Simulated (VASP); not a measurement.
# Mg3CdS4 in VASP: further runs

Runs on Mg3CdS4. Level: PBE. Tasks: single point, relaxation of cell and atoms.

Program: VASP 6.6.1. These are calculated values, not measurements. Logs are shortened: lines on timing, memory, paths and dates and some standing lists are left out, and cuts for length are marked.

### Step 1. The cell of the first run

It takes space group I4/mmm (No. 139, tetragonal). The conventional cell has a = 5.316 Å, b = 5.316 Å, c = 10.645 Å, α = 90.00°, β = 90.00°, γ = 90.00°. Mg (site symmetry 4/mmm) has 6 S at 2.58 to 2.66 Å within 3.4 Å. Mg (site symmetry -4m2) has 6 S at 2.66 Å within 3.5 Å. Cd (site symmetry 4/mmm) has 6 S at 2.66 to 2.74 Å within 3.5 Å. Within 3.4 Å of S (site symmetry 4mm) lie 5 Mg at 2.58 to 2.66 Å and 1 Cd at 2.74 Å. S (site symmetry mmm) has 4 Mg at 2.66 Å and 2 Cd at 2.66 Å within 3.5 Å.

### Step 2. Single point, PBE

The input, INCAR:

```
SYSTEM = Mg3CdS4
PREC = Accurate ; ENCUT = 520
EDIFF = 1E-7 ; ISMEAR = 0
SIGMA = 0.1 ; LREAL = .False.
LASPH = .True. ; NELM = 80
ALGO = Normal ; ISIF = 2
LWAVE = .False. ; LCHARG = .False.
GGA = PE ; NBANDS = 31
```

The input, KPOINTS:

```
regular mesh
0
Gamma
  4 4 4
  0 0 0
```

The input, POSCAR:

```
Mg3CdS4
1.0
   -2.6580871684      2.6580871684      5.3225208737
    2.6580871684     -2.6580871684      5.3225208737
    2.6580871684      2.6580871684     -5.3225208737
Mg Cd S
3 1 4
Direct
    0.0000000000      0.0000000000      0.0000000000
    0.7500000000      0.2500000000      0.5000000000
    0.2500000000      0.7500000000      0.5000000000
    0.5000000000      0.5000000000      0.0000000000
    0.7573552778      0.7573552778      0.0000000000
    0.2426447222      0.2426447222      0.0000000000
    0.5000000000      0.0000000000      0.5000000000
    0.0000000000      0.5000000000      0.5000000000
```

Potentials or basis: VASP PAW PBE potentials, release 64 (Mg, Cd, S).

Started as:

```sh
$ cat potpaw_PBE.64/Mg/POTCAR potpaw_PBE.64/Cd/POTCAR potpaw_PBE.64/S/POTCAR > POTCAR
$ mpirun -np 1 vasp_std > vasp.out
```

OUTCAR:

```text
SYSTEM = Mg3CdS4
   PREC = Accurate
   ENCUT = 520
   EDIFF = 1E-7
   ISMEAR = 0
   LREAL = .False.
   LASPH = .True.
   NELM = 80
   ISIF = 2
   GGA = PE

 ion  position               nearest neighbor table
   1  0.000  0.000  0.000-   5 2.58   6 2.58   7 2.66   8 2.66   8 2.66   7 2.66
   2  0.750  0.250  0.500-   5 2.66   6 2.66   5 2.66   6 2.66   7 2.66   8 2.66
   3  0.250  0.750  0.500-   5 2.66   6 2.66   5 2.66   6 2.66   7 2.66   8 2.66
   4  0.500  0.500  0.000-   7 2.66   8 2.66   7 2.66   8 2.66   5 2.74   6 2.74
   5  0.757  0.757  0.000-   1 2.58   2 2.66   3 2.66   2 2.66   3 2.66   4 2.74
   6  0.243  0.243  0.000-   1 2.58   3 2.66   2 2.66   2 2.66   3 2.66   4 2.74
   7  0.500  0.000  0.500-   1 2.66   4 2.66   4 2.66   1 2.66   3 2.66   2 2.66
   8  0.000  0.500  0.500-   1 2.66   4 2.66   1 2.66   4 2.66   3 2.66   2 2.66

  LATTYP: Found a body centered tetragonal cell.
 ALAT       =     5.3161743368
 C/A-ratio  =     2.0023876331

  Lattice vectors:

 A1 = (  -2.6580871684,   2.6580871684,   5.3225208737)
 A2 = (   2.6580871684,  -2.6580871684,   5.3225208737)
 A3 = (   2.6580871684,   2.6580871684,  -5.3225208737)

Analysis of symmetry for initial positions (statically):
=====================================================================
 Subroutine PRICEL returns:
 Original cell was already a primitive cell.

 Routine SETGRP: Setting up the symmetry group for a
 body centered tetragonal supercell.

 Subroutine GETGRP returns: Found 16 space group operations
 (whereof 16 operations were pure point group operations)
 out of a pool of 16 trial point group operations.

The static configuration has the point symmetry D_4h.

Analysis of symmetry for dynamics (positions and initial velocities):
=====================================================================
 Subroutine PRICEL returns:
 Original cell was already a primitive cell.

 Routine SETGRP: Setting up the symmetry group for a
 body centered tetragonal supercell.

 Subroutine GETGRP returns: Found 16 space group operations
 (whereof 16 operations were pure point group operations)
 out of a pool of 16 trial point group operations.

The dynamic configuration has the point symmetry D_4h.

 Subroutine INISYM returns: Found 16 space group operations
 (whereof 16 operations are pure point group operations),
 and found     1 'primitive' translations

----------------------------------------------------------------------------------------
[... 98 lines left out ...]
   NFREE  =      0    steps in history (QN), initial steepest desc. (CG)
   ISIF   =      2    stress and relaxation
   ISYM   =      2    0-nonsym 1-usesym 2-fastsym
   POTIM  = 0.5000    time-step for ionic-motion
   TEBEG  =    0.0;   TEEND  =   0.0 temperature during run
   PSTRESS=    0.0 pullay stress
   NELECT =      42.0000    total number of electrons
   NUPDOWN=      -1.0000    fix difference up-down
   EMIN   =  10.00;   EMAX   =-10.00  energy-range for DOS
   EFERMI =   0.00;   METHOD = LEGACY
   ISMEAR =     0;   SIGMA  =   0.10  broadening in eV -4-tet -1-fermi 0-gaus
   EFERMI_NEDOS =   21; number of points for ismear=-14 and -15
   IALGO  =     38    algorithm
   IMIX   =      4    mixing-type and parameters
     AMIX     =   0.40;   BMIX     =  1.00
     AMIX_MAG =   1.60;   BMIX_MAG =  1.00
  volume/ion in A,a.u.               =      18.80       126.89
  Fermi-wavevector in a.u.,A,eV,Ry     =   1.070005  2.022017 15.577469  1.144912
  Thomas-Fermi vector in A             =   2.205702
   LORBIT       =      0    0 simple, 1 ext, 2 COOP (PROOUT), +10 PAW based schemes
   GGA     = PE    functional components
   LHFCALC =     F    Hartree Fock is set to
   AEXX    =    0.0000 exact exchange contribution
   IVDW    =     0    specifies the selected vdW correction
   LEPSILON=     F    determine dielectric tensor
   LRPA    =     F    only Hartree local field effects (RPA)
 non-spin polarized calculation
 Gauss-broadening in eV      SIGMA  =   0.10
  energy-cutoff  :      520.00
  volume of cell :      150.42
 maximum number of plane-waves:      4072
   NGX = 25   NGY = 25   NGZ = 25

 number of electron      42.0000001 magnetization

 Free energy of the ion-electron system (eV)
  ---------------------------------------------------
  ext. energy  EPLUGINS =         0.00000000
  ---------------------------------------------------
  free energy    TOTEN  =       -31.22251387 eV

  energy without entropy =      -31.22251387  energy(sigma->0) =      -31.22251387

 E-fermi :   4.1710     XC(G=0):  -9.7730

 val. band max:        3.7290731666   @ k =   0.5000   0.5000  -0.0000
 cond. band min:       4.6788673142   @ k =   0.5000   0.5000   0.5000
 fundamental gap:      0.9497941476
 Fermi energy:         4.1710288218

 k-point     1 :       0.0000    0.0000    0.0000
  band No.  band energies     occupation
      1      -9.2783      2.00000
      2      -8.0261      2.00000
      3      -7.9266      2.00000
      4      -7.6847      2.00000
      5      -4.0077      2.00000
      6      -4.0077      2.00000
[... 431 lines left out ...]
     30      10.8033      0.00000
     31      10.9068      0.00000

------------------------ aborting loop because EDIFF is reached ----------------------------------------

  FORCE on cell =-STRESS in cart. coord.  units (eV):
  Direction    XX          YY          ZZ          XY          YZ          ZX
  --------------------------------------------------------------------------------------
  -------------------------------------------------------------------------------------
  Total       -0.4142568     -0.4142568     -0.4040212      0.0000000      0.0000000     -0.0000000
  in kB       -4.4122943     -4.4122943     -4.3032729      0.0000000      0.0000000     -0.0000000
  external PRESSURE =      -4.3759539 kB  Pullay stress =       0.0000000 kB

 VOLUME and BASIS-vectors are now :
 -----------------------------------------------------------------------------
  energy-cutoff  :      520.00
  volume of cell :      150.42
      direct lattice vectors                 reciprocal lattice vectors
    -2.658087168  2.658087168  5.322520874     0.000000000  0.188105193  0.093940449
     2.658087168 -2.658087168  5.322520874     0.188105193  0.000000000  0.093940449
     2.658087168  2.658087168 -5.322520874     0.188105193  0.188105193  0.000000000

 POSITION                                       TOTAL-FORCE (eV/Angst)
 -----------------------------------------------------------------------------------
      0.00000      0.00000      0.00000         0.000000      0.000000      0.000000
      0.00000      2.65809      2.66126         0.000000      0.000000      0.000000
      2.65809      0.00000      2.66126         0.000000      0.000000      0.000000
      0.00000      0.00000      5.32252         0.000000      0.000000      0.000000
      0.00000      0.00000      8.06208        -0.000000     -0.000000      0.057744
      0.00000      0.00000      2.58296        -0.000000     -0.000000     -0.057744
      0.00000      2.65809      0.00000         0.000000      0.000000      0.000000
      2.65809      0.00000      0.00000         0.000000      0.000000      0.000000
 -----------------------------------------------------------------------------------
    total drift:                                0.000000     -0.000000      0.000000

  FREE ENERGIE OF THE ION-ELECTRON SYSTEM (eV)
  ---------------------------------------------------
  free  energy   TOTEN  =       -31.2225138694 eV

  energy  without entropy=      -31.2225138694  energy(sigma->0) =      -31.22251387
```

OSZICAR:

```text
N       E                     dE             d eps       ncg     rms          rms(c)
DAV:   1     0.219030045116E+03    0.21903E+03   -0.18007E+04   806   0.117E+03
DAV:   2    -0.161896709569E+02   -0.23522E+03   -0.22608E+03  1020   0.238E+02
DAV:   3    -0.329916478530E+02   -0.16802E+02   -0.16718E+02   975   0.629E+01
DAV:   4    -0.332074043287E+02   -0.21576E+00   -0.21564E+00   995   0.796E+00
DAV:   5    -0.332106356322E+02   -0.32313E-02   -0.32311E-02  1032   0.978E-01    0.110E+01
DAV:   6    -0.313584728743E+02    0.18522E+01   -0.36124E+00   986   0.144E+01    0.923E+00
DAV:   7    -0.312250727274E+02    0.13340E+00   -0.13744E+00  1005   0.530E+00    0.528E+00
DAV:   8    -0.312264939786E+02   -0.14213E-02   -0.14777E-01   897   0.317E+00    0.836E-01
DAV:   9    -0.312225181509E+02    0.39758E-02   -0.30529E-02   976   0.170E+00    0.264E-01
DAV:  10    -0.312224357679E+02    0.82383E-04   -0.23606E-03   926   0.365E-01    0.101E-01
DAV:  11    -0.312225224247E+02   -0.86657E-04   -0.59530E-04   968   0.151E-01    0.102E-01
DAV:  12    -0.312225174929E+02    0.49319E-05   -0.10912E-04   942   0.595E-02    0.228E-02
DAV:  13    -0.312225138191E+02    0.36738E-05   -0.15278E-05   981   0.287E-02    0.147E-02
DAV:  14    -0.312225141417E+02   -0.32261E-06   -0.46637E-06   970   0.109E-02    0.370E-03
DAV:  15    -0.312225139378E+02    0.20384E-06   -0.19650E-07   810   0.258E-03    0.214E-03
DAV:  16    -0.312225138694E+02    0.68382E-07   -0.28192E-08   578   0.742E-04
   1 F= -.31222514E+02 E0= -.31222514E+02  d E =-.113388E-10
```

stdout:

```text
POSCAR found type information on POSCAR MgCdS
 POSCAR found :  3 types and       8 ions
 scaLAPACK will be used
 LDA part: xc-table for (Slater+PW92), standard interpolation
 POSCAR, INCAR and KPOINTS ok, starting setup
 FFT: planning ... GRIDC
 FFT: planning ... GRID_SOFT
 FFT: planning ... GRID
 WAVECAR not read
 entering main loop
```

It took 78 s on 1 thread of Intel Xeon Platinum 8375C at 2.90GHz (Ice Lake), shared host; peak memory 0.34 GiB.

What came out:

- Free energy: -31.2225 eV
- Pressure: -0.4 GPa
- Largest force: 0.058 eV/Å
- Band gap on the k mesh: 0.95 eV, indirect (least direct gap 1.86 eV)

Forces on the atoms (eV/Å):
```
Mg   0.000  0.000  0.000
Mg   0.000  0.000  0.000
Mg   0.000  0.000  0.000
Cd   0.000  0.000  0.000
S    0.000  0.000  0.058
S    0.000  0.000 -0.058
S    0.000  0.000  0.000
S    0.000  0.000  0.000
```

Levels at points of the mesh, in eV from the valence-band top:
```csv
k point,band 18,band 19,band 20,band 21,band 22,band 23,band 24,band 25
"(0.00, 0.00, 0.00)",-2.19,-0.64,-0.63,-0.63,1.23,2.45,4.30,4.39
"(0.50, 0.00, 0.00)",-1.85,-1.69,-1.22,-0.78,3.97,4.31,4.85,4.91
"(0.50, 0.50, 0.00)",-1.09,-1.02,-0.58,0.00,3.76,3.78,4.86,4.88
"(0.50, 0.50, 0.50)",-1.56,-1.56,-1.42,-1.42,0.95,2.05,3.99,4.13
```

A k mesh can miss the band edges. PBE gaps usually lie below the measured ones, often by a third to a half.

### Step 3. Single point, PBE

This run uses another cell than the first one, of 18.71 Å³/atom, 0.995 times its volume.

The input, INCAR:

```
ALGO = Normal
EDIFF = 1E-7
ENCUT = 520
GGA = PE
ISIF = 2
ISMEAR = 0
LASPH = T
LCHARG = T
LELF = T
LREAL = F
LVHAR = T
LWAVE = F
NBANDS = 31
NELM = 100
PREC = Accurate
SIGMA = 0.1
```

The input, KPOINTS:

```
k-points
0
Gamma
  4 4 4
```

The input, POSCAR:

```
Mg3CdS4
1.0
    5.3061879507      0.0000000000      0.0000000000
    0.0000000000      5.3061879507      0.0000000000
   -2.6530939753     -2.6530939753      5.3162268784
Mg Cd S
3 1 4
Direct
    1.0000000000      1.0000000000      1.0000000000
    0.2500000000      0.7500000000      0.5000000000
    0.7500000000      0.2500000000      0.5000000000
    0.5000000000      0.5000000000      0.0000000000
    0.7578278253      0.7578278253      0.5156556506
    0.2421721747      0.2421721747      0.4843443494
    0.0000000000      0.5000000000      0.0000000000
    0.5000000000      0.0000000000      0.0000000000
```

Potentials or basis: VASP PAW PBE potentials, release 64 (Mg, Cd, S).

Started as:

```sh
$ cat potpaw_PBE.64/Mg/POTCAR potpaw_PBE.64/Cd/POTCAR potpaw_PBE.64/S/POTCAR > POTCAR
$ mpirun -np 1 vasp_std > vasp.out
```

Run time: 59 s. Hardware: 1 thread of Intel Xeon Platinum 8375C at 2.90GHz (Ice Lake), shared host; peak memory 0.28 GiB.

The run converged. Its results:

```
Free energy            : -31.2240 eV
Pressure               : -0.1 GPa
Largest force          : 0.028 eV/Å
Band gap on the k mesh : 0.94 eV, indirect (least direct gap 1.87 eV)
```

Forces on the atoms (eV/Å):
```
Mg   0.000  0.000  0.000
Mg   0.000  0.000  0.000
Mg   0.000  0.000  0.000
Cd   0.000  0.000  0.000
S    0.000  0.000  0.028
S    0.000  0.000 -0.028
S    0.000  0.000  0.000
S    0.000  0.000  0.000
```

Levels at points of the mesh, in eV from the valence-band top:
```
           k point  band 18  band 19  band 20  band 21  band 22  band 23  band 24  band 25
(0.00, 0.00, 0.00)    -2.21    -0.64    -0.64    -0.64     1.23     2.47     4.32     4.40
(0.50, 0.00, 0.00)    -1.86    -1.71    -1.23    -0.79     3.98     4.31     4.86     4.93
(0.50, 0.50, 0.00)    -1.11    -1.03    -0.60     0.00     3.76     3.78     4.86     4.88
(0.00, 0.00, 0.50)    -1.58    -1.58    -1.44    -1.44     0.94     2.05     4.01     4.14
```

### Step 4. Single point, PBE

This run uses another cell than the first one, of 21.18 Å³/atom, 1.126 times its volume.

The input, INCAR:

```
SYSTEM = Mg3CdS4
PREC = Accurate
ENCUT = 520
EDIFF = 1E-6
ISMEAR = 0
SIGMA = 0.1
LREAL = .False.
LASPH = .True.
NELM = 60
ALGO = Normal
ISIF = 2
LWAVE = .False.
LCHARG = .False.
GGA = PE
NBANDS = 31
```

The input, KPOINTS:

```
Automatic mesh
0
Gamma
  4 4 4
  0 0 0
```

The input, POSCAR:

```
Mg3CdS4
1.0
   -2.7667075100      2.7667075100      5.5334150300
    2.7667075100     -2.7667075100      5.5334150300
    2.7667075100      2.7667075100     -5.5334150300
Mg Cd S
3 1 4
Direct
    0.0000000000      0.0000000000      0.0000000000
    0.7500000000      0.2500000000      0.5000000000
    0.2500000000      0.7500000000      0.5000000000
    0.5000000000      0.5000000000      0.0000000000
    0.7500000000      0.7500000000      0.0000000000
    0.2500000000      0.2500000000      0.0000000000
    0.5000000000      0.0000000000      0.5000000000
    0.0000000000      0.5000000000      0.5000000000
```

Started as:

```sh
$ cat potpaw_PBE.64/Mg/POTCAR potpaw_PBE.64/Cd/POTCAR potpaw_PBE.64/S/POTCAR > POTCAR
$ mpirun -np 1 vasp_std > vasp.out
```

Run time: 80 s. Hardware: 1 thread of Intel Xeon Platinum 8375C at 2.90GHz (Ice Lake), shared host; peak memory 0.37 GiB.

It converged, with:

| Property | Result |
| --- | --- |
| Free energy | -30.7021 eV |
| Pressure | -7.0 GPa |
| Largest force | 0.360 eV/Å |
| Band gap on the k mesh | 0.99 eV, indirect (least direct gap 1.64 eV) |

Forces on the atoms (eV/Å):
```
Mg   0.000  0.000  0.000
Mg   0.000  0.000  0.000
Mg   0.000  0.000  0.000
Cd   0.000  0.000  0.000
S    0.000  0.000  0.360
S    0.000  0.000 -0.360
S    0.000  0.000  0.000
S    0.000  0.000  0.000
```

Stress tensor (GPa, compression positive):
```
-7.05  0.00  0.00
 0.00 -7.05  0.00
 0.00  0.00 -6.96
```

Levels at points of the mesh, in eV from the valence-band top:
| k point | band 19 | band 20 | band 21 | band 22 | band 23 | band 24 |
| --- | --- | --- | --- | --- | --- | --- |
| (0.00, 0.00, 0.00) | -0.48 | -0.47 | -0.47 | 1.17 | 1.96 | 3.82 |
| (0.50, 0.00, 0.00) | -1.43 | -0.96 | -0.55 | 3.64 | 4.23 | 4.39 |
| (0.50, 0.50, 0.00) | -0.80 | -0.38 | 0.00 | 3.75 | 3.79 | 4.71 |
| (0.50, 0.50, 0.50) | -1.24 | -1.13 | -1.13 | 0.99 | 1.92 | 3.55 |

A k mesh can miss the band edges.

### Step 5. Single point, PBE

This run uses another cell than the first one, of 18.71 Å³/atom, 0.995 times its volume.

The input, INCAR:

```
PREC = Accurate ; ENCUT = 520
EDIFF = 1E-6 ; ISMEAR = 0
SIGMA = 0.1 ; LREAL = False
LASPH = True ; NELM = 100
ALGO = Normal ; ISIF = 2
LWAVE = False ; LCHARG = False
GGA = PE ; NBANDS = 31
```

The input, KPOINTS:

```
regular mesh
0
Gamma
  4 4 4
```

The input, POSCAR:

```
Mg3CdS4
1.0
    5.3056766209     -0.0000200660      0.0007856539
   -0.0000055727      5.3063346492     -0.0001436156
   -2.6520621621     -2.6532875113      5.3150984817
Mg Cd S
3 1 4
Direct
    1.0000217240      0.9999588448      0.9999568728
    0.2499768873      0.7499891472      0.4999889591
    0.7499975567      0.2499856433      0.5000058633
    0.4998701713      0.4999424840     -0.0000394234
    0.7580429702      0.7579716760      0.5159095493
    0.2421221201      0.2420906775      0.4841332568
   -0.0001024438      0.5000640497      0.0000164075
    0.5000710140     -0.0000025225      0.0000285148
```

Started as:

```sh
$ cat potpaw_PBE.64/Mg/POTCAR potpaw_PBE.64/Cd/POTCAR potpaw_PBE.64/S/POTCAR > POTCAR
$ mpirun -np 1 vasp_std > vasp.out
```

Wall time 2.2 min (1 thread of Intel Xeon Platinum 8375C at 2.90GHz (Ice Lake), shared host); peak memory 0.36 GiB.

The run converged. Its results:

- Free energy: -31.2241 eV
- Pressure: -0.1 GPa
- Largest force: 0.021 eV/Å
- Band gap on the k mesh: 0.94 eV, indirect (least direct gap 1.87 eV)

Forces on the atoms (eV/Å):
```
Mg   0.000  0.001  0.001
Mg   0.001  0.000  0.000
Mg   0.001  0.000  0.000
Cd   0.000  0.000  0.001
S   -0.002  0.000  0.019
S   -0.001  0.000 -0.021
S    0.003 -0.001  0.000
S   -0.001  0.000  0.000
```

Levels at points of the mesh, in eV from the valence-band top:
```csv
k point,band 17,band 18,band 19,band 20,band 21,band 22,band 23,band 24,band 25,band 26
"(0.00, 0.00, 0.00)",-2.22,-2.21,-0.65,-0.64,-0.64,1.22,2.47,4.32,4.40,4.40
"(0.50, 0.00, 0.00)",-1.88,-1.86,-1.71,-1.23,-0.79,3.98,4.30,4.87,4.93,6.00
"(0.00, 0.50, 0.00)",-1.88,-1.86,-1.71,-1.23,-0.79,3.98,4.30,4.86,4.93,6.00
"(0.50, 0.50, 0.00)",-1.15,-1.11,-1.03,-0.60,0.00,3.76,3.78,4.86,4.88,6.04
"(0.00, 0.00, 0.50)",-2.18,-1.58,-1.58,-1.44,-1.44,0.94,2.05,4.01,4.14,4.45
"(0.50, 0.00, 0.50)",-1.88,-1.86,-1.71,-1.23,-0.79,3.98,4.31,4.87,4.93,6.00
"(0.00, 0.50, 0.50)",-1.88,-1.86,-1.71,-1.23,-0.79,3.98,4.30,4.86,4.93,6.00
"(0.50, 0.50, 0.50)",-1.15,-1.11,-1.03,-0.60,0.00,3.76,3.78,4.86,4.88,6.04
```

(Continued in part 2 of 2.)
